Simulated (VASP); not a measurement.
# GaN in VASP: single point with PBEsol+D3(BJ)

Aim: the single point of GaN with PBEsol+D3(BJ).

Everything below comes from runs of VASP 6.6.1. Logs are shortened: lines on timing, memory, paths and dates and some standing lists are left out, and cuts for length are marked.

**1. The cell of the first run**

The cell holds a slab with vacuum, 2 atoms: a = 3.210 Å, b = 3.210 Å, c = 21.560 Å, α = 90.00°, β = 90.00°, γ = 120.00°.

**2. Single point, PBEsol+D3(BJ)**

INCAR

```
PREC = Accurate
ENCUT = 520
EDIFF = 1E-6
ISMEAR = 0
SIGMA = 0.04
LREAL = F
LASPH = T
NELM = 120
ALGO = Normal
ISIF = 2
LWAVE = F
LCHARG = F
LDIPOL = T
IDIPOL = 3
DIPOL = 0.5 0.5 0.648
GGA = PS
IVDW = 12
NBANDS = 16
GGA_COMPAT = F
NELMDL = -8
```

KPOINTS

```
regular mesh
0
Gamma
  12 12 1
```

POSCAR

```
GaN
1.0
    3.2095677323      0.0000000000      0.0000000000
   -1.6047838661      2.7795671913      0.0000000000
    0.0000000000      0.0000000000     21.5600000000
Ga N
1 1
Direct
    0.3333333333      0.6666666667      0.6471775307
    0.0000000000      0.0000000000      0.6484069035
```

Potentials or basis: VASP PAW PBE potentials, release 64 (Ga_d, N).

Started as:

```sh
$ cat potpaw_PBE.64/Ga_d/POTCAR potpaw_PBE.64/N/POTCAR > POTCAR
$ mpirun -np 1 vasp_std > vasp.out
```

OUTCAR:

```text
PREC = Accurate
   ENCUT = 520
   EDIFF = 1E-6
   ISMEAR = 0
   LREAL = F
   LASPH = T
   NELM = 120
   ISIF = 2
   GGA = PS
   IVDW = 12
   NELMDL = -8
 IVDW          = 12

 ion  position               nearest neighbor table
   1  0.333  0.667  0.647-   2 1.85   2 1.85   2 1.85
   2  0.000  0.000  0.648-   1 1.85   1 1.85   1 1.85

  LATTYP: Found a hexagonal cell.
 ALAT       =     3.2095677323
 C/A-ratio  =     6.7174154896

  Lattice vectors:

 A1 = (   3.2095677323,   0.0000000000,   0.0000000000)
 A2 = (  -1.6047838661,   2.7795671913,   0.0000000000)
 A3 = (   0.0000000000,   0.0000000000,  21.5600000000)

Analysis of symmetry for initial positions (statically):
=====================================================================
 Subroutine PRICEL returns:
 Original cell was already a primitive cell.

 Routine SETGRP: Setting up the symmetry group for a
 hexagonal supercell.

 Subroutine GETGRP returns: Found  6 space group operations
 (whereof  6 operations were pure point group operations)
 out of a pool of 24 trial point group operations.

The static configuration has the point symmetry C_3v.

Analysis of symmetry for dynamics (positions and initial velocities):
=====================================================================
 Subroutine PRICEL returns:
 Original cell was already a primitive cell.

 Routine SETGRP: Setting up the symmetry group for a
 hexagonal supercell.

 Subroutine GETGRP returns: Found  6 space group operations
 (whereof  6 operations were pure point group operations)
 out of a pool of 24 trial point group operations.

The dynamic configuration has the point symmetry C_3v.

 Subroutine INISYM returns: Found  6 space group operations
 (whereof  6 operations are pure point group operations),
 and found     1 'primitive' translations

----------------------------------------------------------------------------------------

                                     Primitive cell

  volume of cell :     192.3413

  direct lattice vectors                    reciprocal lattice vectors
     3.209567732  0.000000000  0.000000000     0.311568436  0.179884121  0.000000000
    -1.604783866  2.779567191  0.000000000     0.000000000  0.359768241  0.000000000
     0.000000000  0.000000000 21.560000000     0.000000000  0.000000000  0.046382189

  length of vectors
     3.209567732  3.209567732 21.560000000     0.359768241  0.359768241  0.046382189

  position of ions in fractional coordinates (direct lattice)
     0.333333333  0.666666667  0.647177531
     0.000000000  0.000000000  0.648406904

  ion indices of the primitive-cell ions
   primitive index   ion index
                 1           1
                 2           2

----------------------------------------------------------------------------------------

 KPOINTS: regular mesh

Automatic generation of k-mesh.
 Grid dimensions read from file:
 generate k-points for:   12   12    1

 Generating k-lattice:

  Cartesian coordinates                     Fractional coordinates (reciprocal lattice)
     0.025964036  0.014990343  0.000000000     0.083333333  0.000000000  0.000000000
     0.000000000  0.029980687  0.000000000     0.000000000  0.083333333  0.000000000
     0.000000000  0.000000000  0.046382189     0.000000000  0.000000000  1.000000000

  Length of vectors
     0.029980687  0.029980687  0.046382189

  Shift w.r.t. Gamma in fractional coordinates (k-lattice)
     0.000000000  0.000000000  0.000000000

 Subroutine IBZKPT returns following result:
 ===========================================

 Found     19 irreducible k-points:

 Following reciprocal coordinates:
            Coordinates               Weight
  0.000000  0.000000  0.000000      1.000000
  0.083333 -0.000000  0.000000      6.000000
  0.166667 -0.000000  0.000000      6.000000
  0.250000 -0.000000  0.000000      6.000000
  0.333333 -0.000000  0.000000      6.000000
  0.416667 -0.000000  0.000000      6.000000
[... 11 lines left out ...]
  0.333333  0.250000  0.000000     12.000000
  0.333333  0.333333  0.000000      2.000000
   k-points           NKPTS =     19   k-points in BZ     NKDIM =     19   number of bands    NBANDS=     16
   number of dos      NEDOS =    301   number of ions     NIONS =      2
   total plane-waves  NPLWV =  92160
   dimension x,y,z NGX =    24 NGY =   24 NGZ =  160
   dimension x,y,z NGXF=    48 NGYF=   48 NGZF=  320
   ions per type =               1   1
   NGX,Y,Z   is equivalent  to a cutoff of  12.43, 12.43, 12.34 a.u.
   NGXF,Y,Z  is equivalent  to a cutoff of  24.86, 24.86, 24.67 a.u.
 SYSTEM =  unknown system
   PREC   = accura    normal or accurate (medium, high low for compatibility)
   ISTART =      0    job   : 0-new  1-cont  2-samecut
   ICHARG =      2    charge: 1-file 2-atom 10-const
   ISPIN  =      1    spin polarized calculation?
   LNONCOLLINEAR =      F non collinear calculations
   LSORBIT =      F    spin-orbit coupling
   LASPH  =      T    aspherical Exc in radial PAW
   ENCUT  =  520.0 eV  38.22 Ry    6.18 a.u.   5.97  5.97 40.09*2*pi/ulx,y,z
   NELM   =    120;   NELMIN=  2; NELMDL= -8     # of ELM steps
   EDIFF  = 0.1E-05   stopping-criterion for ELM
   LREAL  =      F    real-space projection
   EDIFFG = 0.1E-04   stopping-criterion for IOM
   NSW    =      0    number of steps for IOM
   IBRION =     -1    ionic relax: 0-MD 1-quasi-New 2-CG
   NFREE  =      0    steps in history (QN), initial steepest desc. (CG)
   ISIF   =      2    stress and relaxation
   ISYM   =      2    0-nonsym 1-usesym 2-fastsym
   POTIM  = 0.5000    time-step for ionic-motion
   TEBEG  =    0.0;   TEEND  =   0.0 temperature during run
   PSTRESS=    0.0 pullay stress
   NELECT =      18.0000    total number of electrons
   NUPDOWN=      -1.0000    fix difference up-down
   EMIN   =  10.00;   EMAX   =-10.00  energy-range for DOS
   EFERMI =   0.00;   METHOD = LEGACY
   ISMEAR =     0;   SIGMA  =   0.04  broadening in eV -4-tet -1-fermi 0-gaus
   EFERMI_NEDOS =   21; number of points for ismear=-14 and -15
   IALGO  =     38    algorithm
   IMIX   =      4    mixing-type and parameters
     AMIX     =   0.40;   BMIX     =  1.00
     AMIX_MAG =   1.60;   BMIX_MAG =  1.00
  volume/ion in A,a.u.               =      96.17       648.99
  Fermi-wavevector in a.u.,A,eV,Ry     =   0.743261  1.404560  7.516366  0.552437
  Thomas-Fermi vector in A             =   1.838335
   LORBIT       =      0    0 simple, 1 ext, 2 COOP (PROOUT), +10 PAW based schemes
   GGA     = PS    functional components
   LHFCALC =     F    Hartree Fock is set to
   AEXX    =    0.0000 exact exchange contribution
   IVDW    =    12    specifies the selected vdW correction
   LEPSILON=     F    determine dielectric tensor
   LRPA    =     F    only Hartree local field effects (RPA)
 non-spin polarized calculation
 Gauss-broadening in eV      SIGMA  =   0.04
  energy-cutoff  :      520.00
  volume of cell :      192.34
 maximum number of plane-waves:      5232
 NGX is ok and might be reduce to    24
   NGX = 11   NGY = 11   NGZ = 81

 dipolmoment           0.000000      0.000000     -0.000000 electrons x Angstroem

 number of electron      17.9999998 magnetization

 dipolmoment           0.000000      0.000000      0.007625 electrons x Angstroem

 Free energy of the ion-electron system (eV)
  ---------------------------------------------------
  ext. energy  EPLUGINS =         0.00000000
  ---------------------------------------------------
  free energy    TOTEN  =       -12.24427384 eV

  energy without entropy =      -12.24427384  energy(sigma->0) =      -12.24427384

 E-fermi :  -4.0135     XC(G=0):  -2.0488

 val. band max:       -4.1812475559   @ k =   0.3333   0.3333   0.0000
 cond. band min:      -1.9969439868   @ k =   0.0000   0.0000   0.0000
 fundamental gap:      2.1843035691
 Fermi energy:        -4.0135315989

 k-point     1 :       0.0000    0.0000    0.0000
  band No.  band energies     occupation
      1     -19.4375      2.00000
      2     -17.5250      2.00000
      3     -17.5250      2.00000
      4     -17.2699      2.00000
      5     -17.2699      2.00000
      6     -16.5940      2.00000
[... 8 lines left out ...]
     15       2.9166      0.00000
     16       3.2512      0.00000

 k-point     2 :       0.0833   -0.0000    0.0000
  band No.  band energies     occupation
      1     -19.3837      2.00000
      2     -17.5284      2.00000
      3     -17.5052      2.00000
      4     -17.2785      2.00000
      5     -17.2711      2.00000
      6     -16.5571      2.00000
[... 8 lines left out ...]
     15       3.0690      0.00000
     16       3.3184      0.00000

 k-point     3 :       0.1667   -0.0000    0.0000
  band No.  band energies     occupation
      1     -19.2408      2.00000
      2     -17.5310      2.00000
      3     -17.4505      2.00000
      4     -17.3018      2.00000
      5     -17.2745      2.00000
      6     -16.4408      2.00000
[... 8 lines left out ...]
     15       3.4876      0.00000
     16       3.5244      0.00000

 k-point     4 :       0.2500   -0.0000    0.0000
  band No.  band energies     occupation
      1     -19.0610      2.00000
      2     -17.5179      2.00000
      3     -17.3738      2.00000
      4     -17.3329      2.00000
      5     -17.2790      2.00000
      6     -16.2287      2.00000
[... 8 lines left out ...]
     15       3.8841      0.00000
     16       4.0139      0.00000

 k-point     5 :       0.3333   -0.0000    0.0000
  band No.  band energies     occupation
      1     -18.9080      2.00000
      2     -17.4857      2.00000
      3     -17.3630      2.00000
      4     -17.2974      2.00000
      5     -17.2806      2.00000
      6     -15.9152      2.00000
[... 8 lines left out ...]
     15       4.4892      0.00000
     16       4.5731      0.00000

 k-point     6 :       0.4167   -0.0000    0.0000
  band No.  band energies     occupation
      1     -18.8178      2.00000
      2     -17.4519      2.00000
      3     -17.3845      2.00000
      4     -17.2884      2.00000
      5     -17.2331      2.00000
      6     -15.5747      2.00000
[... 8 lines left out ...]
     15       5.2776      0.00000
     16       5.4763      0.00000

 k-point     7 :       0.5000   -0.0000    0.0000
  band No.  band energies     occupation
      1     -18.7897      2.00000
      2     -17.4380      2.00000
      3     -17.3921      2.00000
      4     -17.2894      2.00000
      5     -17.2111      2.00000
      6     -15.4122      2.00000
[... 8 lines left out ...]
     15       6.0417      0.00000
     16       6.1783      0.00000

 k-point     8 :       0.0833    0.0833    0.0000
  band No.  band energies     occupation
      1     -19.2852      2.00000
      2     -17.5331      2.00000
      3     -17.4665      2.00000
      4     -17.2941      2.00000
      5     -17.2738      2.00000
      6     -16.4803      2.00000
[... 8 lines left out ...]
     15       3.3655      0.00000
     16       3.4516      0.00000

 k-point     9 :       0.1667    0.0833    0.0000
  band No.  band energies     occupation
      1     -19.1235      2.00000
      2     -17.5316      2.00000
      3     -17.3983      2.00000
      4     -17.3203      2.00000
      5     -17.2787      2.00000
      6     -16.3137      2.00000
[... 8 lines left out ...]
     15       3.7306      0.00000
     16       3.9057      0.00000
[... 77 lines left out ...]
 k-point    14 :       0.2500    0.1667    0.0000
  band No.  band energies     occupation
      1     -18.8479      2.00000
      2     -17.5085      2.00000
      3     -17.3644      2.00000
      4     -17.2967      2.00000
      5     -17.2640      2.00000
      6     -15.7460      2.00000
[... 8 lines left out ...]
     15       4.6441      0.00000
     16       4.9074      0.00000

 k-point    15 :       0.3333    0.1667    0.0000
  band No.  band energies     occupation
      1     -18.7690      2.00000
      2     -17.4835      2.00000
      3     -17.3792      2.00000
      4     -17.3027      2.00000
      5     -17.2275      2.00000
      6     -15.4019      2.00000
[... 8 lines left out ...]
     15       5.5447      0.00000
     16       5.6848      0.00000

 k-point    16 :       0.4167    0.1667    0.0000
  band No.  band energies     occupation
      1     -18.7435      2.00000
      2     -17.4717      2.00000
      3     -17.3845      2.00000
      4     -17.3051      2.00000
      5     -17.2157      2.00000
      6     -15.2442      2.00000
[... 8 lines left out ...]
     15       6.4237      0.00000
     16       6.5146      0.00000

 k-point    17 :       0.2500    0.2500    0.0000
  band No.  band energies     occupation
      1     -18.7617      2.00000
      2     -17.5000      2.00000
      3     -17.3737      2.00000
      4     -17.3083      2.00000
      5     -17.2317      2.00000
      6     -15.3986      2.00000
[... 8 lines left out ...]
     15       5.4228      0.00000
     16       5.5801      0.00000

 k-point    18 :       0.3333    0.2500    0.0000
  band No.  band energies     occupation
      1     -18.7163      2.00000
      2     -17.4904      2.00000
      3     -17.3774      2.00000
      4     -17.3168      2.00000
      5     -17.2198      2.00000
      6     -15.1443      2.00000
[... 8 lines left out ...]
     15       6.3563      0.00000
     16       6.4351      0.00000

 k-point    19 :       0.3333    0.3333    0.0000
  band No.  band energies     occupation
      1     -18.6967      2.00000
      2     -17.4930      2.00000
      3     -17.3748      2.00000
      4     -17.3238      2.00000
      5     -17.2194      2.00000
      6     -15.0396      2.00000
[... 8 lines left out ...]
     15       7.1312      0.00000
     16       7.4433      0.00000

------------------------ aborting loop because EDIFF is reached ----------------------------------------

 vacuum level on the upper side and lower side of the slab       (xc-potential included)        -0.026        -0.181

 Edisp (eV)   -0.12842

 E8    (eV) :    -0.0838

  FORCE on cell =-STRESS in cart. coord.  units (eV):
  Direction    XX          YY          ZZ          XY          YZ          ZX
  --------------------------------------------------------------------------------------
  -------------------------------------------------------------------------------------
  Total      -1.17936    -1.17936    -0.01449    -0.00000     0.00000     0.00000
  in kB      -9.82395    -9.82395    -0.12068    -0.00000     0.00000     0.00000
  external pressure =       -6.59 kB  Pullay stress =        0.00 kB

 VOLUME and BASIS-vectors are now :
 -----------------------------------------------------------------------------
  energy-cutoff  :      520.00
  volume of cell :      192.34
      direct lattice vectors                 reciprocal lattice vectors
     3.209567732  0.000000000  0.000000000     0.311568436  0.179884121  0.000000000
    -1.604783866  2.779567191  0.000000000     0.000000000  0.359768241  0.000000000
     0.000000000  0.000000000 21.560000000     0.000000000  0.000000000  0.046382189

 POSITION                                       TOTAL-FORCE (eV/Angst)
 -----------------------------------------------------------------------------------
     -0.00000      1.85304     13.95315         0.000000     -0.000000      0.104374
      0.00000      0.00000     13.97965        -0.000000      0.000000     -0.104374
 -----------------------------------------------------------------------------------
    total drift:                               -0.000005      0.000004     -0.000998

  FREE ENERGIE OF THE ION-ELECTRON SYSTEM (eV)
  ---------------------------------------------------
  free  energy   TOTEN  =       -12.3726942381 eV

  energy  without entropy=      -12.3726942381  energy(sigma->0) =      -12.37269424

 vacuum level on the upper side and lower side of the slab         1.196         1.038
```

Run time: 2.3 min. Hardware: 1 thread of Intel Xeon 8481C, shared host; peak memory 0.3 GiB.

Results:

* Free energy: -12.3727 eV
* Largest force: 0.104 eV/Å
* Band gap on the k mesh: 2.18 eV (least direct gap 2.50 eV)
* Dispersion energy per atom: -0.064 eV

Forces on the atoms (eV/Å):
```
Ga   0.000  0.000  0.104
N    0.000  0.000 -0.104
```

Caveat: the PAW data sets were made with another functional, which shifts forces and pressure a little.
